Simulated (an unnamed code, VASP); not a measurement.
This is a calculation of K for the unnamed code.

Contents of input.yaml:

```yaml
crystal:
  lattice:
    - [4.284234, 0.066286, -0.063149]
    - [0.066286, 4.310498, -0.038633]
    - [-0.063149, -0.038633, 4.339038]
  atoms:
    - { symbol: K, position: [-0.004849, 0.00013, 0.002681] }
kpoints:
  mp_grid: { grid: [6, 6, 6] }
scf:
  occupations: { method: fermi_dirac, width: 0.05 }
hamiltonian:
  xc: pbe
  pseudopotentials: { kind: all_electron, lapw: { basis_error: 0.001 } }
output:
  forces: true
  stress: true
  eigenvalues: true
  populations: true
```

Potentials or basis: all-electron LAPW, scalar-relativistic.

Launch:

```console
$ dft run input.yaml --threads 1 --pin off --max-ram 3072MiB --backend cpu --events-out ev --progress --plain --runs-dir out
```

Q: Translate it to VASP 6.6.1. Potentials there: VASP PAW PBE potentials, release 64 (K_sv).

A: As run (the cutoff follows the program's own potentials):

Contents of INCAR:

```
ALGO     = Normal         # electronic algorithm
EDIFF    = 1E-7           # SCF threshold, eV
ENCUT    = 520            # plane-wave cutoff, eV
GGA      = PE             # functional
ISIF     = 2              # what is computed and relaxed
ISMEAR   = -1             # smearing method
LASPH    = T              # aspherical terms in the spheres
LCHARG   = F              # write CHGCAR
LREAL    = F              # projectors in reciprocal space
LWAVE    = F              # write WAVECAR
NBANDS   = 10             # bands
NELM     = 100            # most SCF steps
PREC     = Accurate       # precision mode
SIGMA    = 0.05           # smearing width, eV
```

File KPOINTS:

```
k-points
0
Gamma
  6 6 6
```

File POSCAR:

```
K
1.0
    4.2842340000      0.0662860000     -0.0631490000
    0.0662860000      4.3104980000     -0.0386330000
   -0.0631490000     -0.0386330000      4.3390380000
K
1
Direct
   -0.0048490000      0.0001300000      0.0026810000
```

Potentials or basis: VASP PAW PBE potentials, release 64 (K_sv).

Launch:

```console
$ cat potpaw_PBE.64/K_sv/POTCAR > POTCAR
$ mpirun -np 1 vasp_std > vasp.out
```

Both were run:

|  | VASP | unnamed code | unnamed code less VASP |
| --- | --- | --- | --- |
| gap on the k mesh at the Fermi level (eV) | none | none | - |
| pressure (GPa) | 0.0 | 0.0 | +0.01 |
| traceless stress, the component that is largest in VASP (GPa) | 0.08 | 0.08 | 0.000 |

A gap of «none» marks a metal or a gap that the smearing closes. The unnamed code ran all-electron here, and VASP with PAW potentials.

Cost of the runs:

- unnamed code: 3.8 s of wall time on 1 thread of an Arm Neoverse V1, started by `dft run input.yaml --threads 1 --pin off --max-ram 3072MiB --backend cpu --events-out ev --progress --plain --runs-dir out`.

Each run was timed once on a host shared with other jobs, which can slow it. A run may also have computed things that aren't shown. The unnamed code was a development build.
